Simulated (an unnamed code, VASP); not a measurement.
# C in VASP and in the unnamed code

INCAR

```
PREC = Accurate
ENCUT = 600
EDIFF = 1E-7
ISMEAR = 0
SIGMA = 0.02
LREAL = F
LASPH = T
NELM = 100
ALGO = Normal
ISIF = 3
LWAVE = F
LCHARG = F
IBRION = 2
NSW = 100
EDIFFG = -0.002
```

Contents of KPOINTS:

```
regular mesh
0
Gamma
  9 9 6
```

File POSCAR:

```
C
1.0
    2.4836066686      0.0000000000      0.0000000000
   -1.2418033343      2.1508664680      0.0000000000
    0.0000000000      0.0000000000      4.1364874352
C
4
Direct
    0.3333333333      0.6666666667     -0.0001757281
    0.6666666667      0.3333333333      0.4998242719
    0.3333333333      0.6666666667      0.3741757281
    0.6666666667      0.3333333333      0.8741757281
```

Input for the unnamed code:

```yaml
crystal:
  lattice:
    - [2.4836066686, 0.0, 0.0]
    - [-1.2418033343, 2.150866468, 0.0]
    - [0.0, 0.0, 4.1364874352]
  atoms:
    - { symbol: C, position: [0.3333333333, 0.6666666667, -0.0001757281] }
    - { symbol: C, position: [0.6666666667, 0.3333333333, 0.4998242719] }
    - { symbol: C, position: [0.3333333333, 0.6666666667, 0.3741757281] }
    - { symbol: C, position: [0.6666666667, 0.3333333333, 0.8741757281] }
basis:
  ecutwfc: 420
kpoints:
  mp_grid: { grid: [9, 9, 6] }
hamiltonian:
  xc: lda
  pseudopotentials: { kind: paw, paw: { folder: soft_1 } }
scf:
  occupations: { method: gaussian, width: 0.02 }
output:
  forces: true
  stress: true
  eigenvalues: true
relax:
  adjacent_minimum: "off"
  f_tol: 0.002
  max_steps: 80
  cell: { stress_tol: 0.02 }
```

Alike in both runs: task relaxation of cell and atoms; functional LDA; k mesh 9 × 9 × 6; occupations gaussian, width 0.02 eV; no spin polarisation.

```csv
,VASP,unnamed code
version,VASP 6.6.1,unnamed code
potentials or method,"VASP PAW LDA potentials, release 64 (C), cutoff 600 eV","scalar-relativistic, plane waves, PAW"
valence electrons in the cell,16,16
```

VASP gave:

* gap on the k mesh at the Fermi level, each at its own relaxed structure (eV): 3.02
* relaxed volume (Å³/atom): 5.53
* relaxed cell length with the largest relative difference (Å): 2.485

Question: Estimate the unnamed code's values.

Answer: gap on the k mesh at the Fermi level, each at its own relaxed structure (eV): 3.03; relaxed volume (Å³/atom): 5.52; relaxed cell length with the largest relative difference (Å): 2.483.

LDA's correlation is that of Perdew and Zunger in VASP and of Perdew and Wang (1992) in the unnamed code.

Cost of the runs:

- unnamed code: 0.82 s of wall time on 4 threads of an Intel Xeon 6975P-C (Granite Rapids), started by `dft run input.yaml --threads 4 --pin off --max-ram 10240MiB --backend cpu --events-out ev --progress --plain --runs-dir out`.

Each time is that of a single run on a shared host, so it is rough. The unnamed code's time covers its whole relaxation, of 5 steps. The unnamed code was a development build.
